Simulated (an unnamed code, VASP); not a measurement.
**SnSe: VASP beside the unnamed code**

```
Sn Se
1.0
    11.38708    0.00000    0.00000
     0.00000    4.00559    0.00000
     0.00000    0.00000    4.54744
Sn Se
4 4
Direct
  0.61549 0.75000 0.38754
  0.88451 0.25000 0.88754
  0.38451 0.25000 0.61246
  0.11549 0.75000 0.11246
  0.14612 0.25000 0.51689
  0.64612 0.25000 0.98311
  0.35388 0.75000 0.01689
  0.85388 0.75000 0.48311
```

Change from the starting cell: hydrostatic strain -3.0%.

Alike in both runs: task single point; functional PBE; k mesh 2 × 6 × 6; occupations fermi-dirac, width 0.02 eV; no spin polarisation.

|  | VASP | unnamed code |
| --- | --- | --- |
| version | VASP 6.6.1 | unnamed code |
| potentials or method | VASP PAW PBE potentials, release 64 (Sn_d, Se) | plane waves, PAW |
| plane-wave cutoff (eV) | 500 | 420 |
| valence electrons in the cell | 80 | 120 |

```csv
,VASP,unnamed code,unnamed code less VASP
pressure (GPa),4.3,4.3,-0.04
"traceless stress, the component that is largest in VASP (GPa)",1.02,1.02,+0.007
rms of the force components (eV/Å),0.143,0.133,-0.0099
```

Atom by atom the forces differ by 0.010 eV/Å (rms over components). VASP's potentials hold 80 valence electrons a cell and the unnamed code's 120, so a difference there can come from the potentials and not from the codes.

How long it took:

|  | VASP | unnamed code |
| --- | --- | --- |
| wall time | not given | 12 s |
| run on | 1 core | 2 threads |
| processor | virtual AMD Turin | AMD EPYC 7R13 (Zen 3) |
| launch command | `mpirun -np 1 vasp_std > vasp.out` | `dft run input.yaml --threads 2 --pin off --max-ram 20275MiB --backend cpu --events-out ev --progress --plain --runs-dir out` |

Each time is that of a single run on a shared host, so it is rough. A time includes anything else that the run computed. The unnamed code was a development build.
